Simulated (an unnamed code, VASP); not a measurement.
# One calculation of WS2, two programs

```
CELL_PARAMETERS angstrom
1.57900 0.91164 6.16333
-1.57900 0.91164 6.16333
0.00000 -1.82327 6.16333
ATOMIC_POSITIONS crystal
W 0.05485 0.05485 0.89031
S 0.75030 0.75030 0.75030
S 0.58100 0.58100 0.58100
```

Alike in both runs: task single point; functional PBEsol; dispersion D3(BJ); k mesh 12 × 12 × 12; occupations gaussian, width 0.05 eV; no spin polarisation.

```csv
,VASP,unnamed code
version,VASP 6.6.1,unnamed code
potentials or method,"VASP PAW PBE potentials, release 64 (W_sv, S)","scalar-relativistic, plane waves, PAW"
plane-wave cutoff (eV),520,420
valence electrons in the cell,26,26
```

```tsv
	VASP	unnamed code	unnamed code less VASP
gap on the k mesh at the Fermi level (eV)	0.77	0.75	-0.012
least direct gap on the mesh (eV)	0.80	0.78	-0.012
pressure (GPa)	1.3	1.2	-0.10
traceless stress, the component that is largest in VASP (GPa)	-9.32	-9.27	+0.047
rms of the force components (eV/Å)	2.313	2.307	-0.0053
```

VASP's potentials were made for PBE, not for PBEsol. Atom by atom the forces differ by 0.010 eV/Å (rms over components).

Neither program's run includes spin-orbit coupling.

How long it took:

- unnamed code: 40 s of wall time on 1 thread of an AMD EPYC 7R43 (Zen 3), started by `dft run input.yaml --threads 1 --pin off --max-ram 2560MiB --backend cpu --events-out ev --progress --plain --runs-dir out`.

Each time is that of a single run on a host shared with other jobs, which can slow it. A run may also have computed things that aren't shown. The unnamed code was a development build.
